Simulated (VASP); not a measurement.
A run of VASP 6.6.1:

The input INCAR:

```
SYSTEM = Rh12N
PREC = Accurate
ENCUT = 520
EDIFF = 1E-6
ISMEAR = 0
SIGMA = 0.1
LREAL = .False.
LASPH = .True.
NELM = 100
ALGO = Normal
ISIF = 2
LWAVE = .False.
LCHARG = .False.
LDIPOL = .True.
IDIPOL = 3
DIPOL = 0.5 0.5 0.325
GGA = PE
NBANDS = 104
```

KPOINTS

```
Automatic mesh
0
Gamma
  6 6 1
  0 0 0
```

File POSCAR:

```
Rh12N
1.0
    5.4165863246      0.0000000000      0.0000000000
   -2.7082931623      4.6909013589      0.0000000000
    0.0000000000      0.0000000000     19.7966118519
Rh N
12 1
Direct
    0.3333333333      0.1666666667      0.2020547773
    0.3333333333      0.6666666667      0.2020547773
    0.8333333333      0.1666666667      0.2020547773
    0.8333333333      0.6666666667      0.2020547773
    0.1666666667      0.3333333333      0.3106031923
    0.1666666667      0.8333333333      0.3106031923
    0.6666666667      0.3333333333      0.3106031923
    0.6666666667      0.8333333333      0.3106031923
    0.0000000000      0.0000000000      0.4190925151
    0.0000000000      0.5000000000      0.4190925151
    0.5000000000      0.0000000000      0.4190925151
    0.5000000000      0.5000000000      0.4190925151
    0.0000000000      0.0000000000      0.5044219693
```

Potentials or basis: VASP PAW PBE potentials, release 64 (Rh_pv, N).

The run is started by

```bash
$ cat potpaw_PBE.64/Rh_pv/POTCAR potpaw_PBE.64/N/POTCAR > POTCAR
$ mpirun -np 1 vasp_std > vasp.out
```

Hardware: 1 thread of AMD EPYC 7R13 (shared host).

**Question.** Estimate the wall time of this run.

**Answer.** Run time: 19 min on 1 thread of AMD EPYC 7R13, on a shared host, peak memory 0.67 GiB. Counts: scf iterations 33, k points 7.
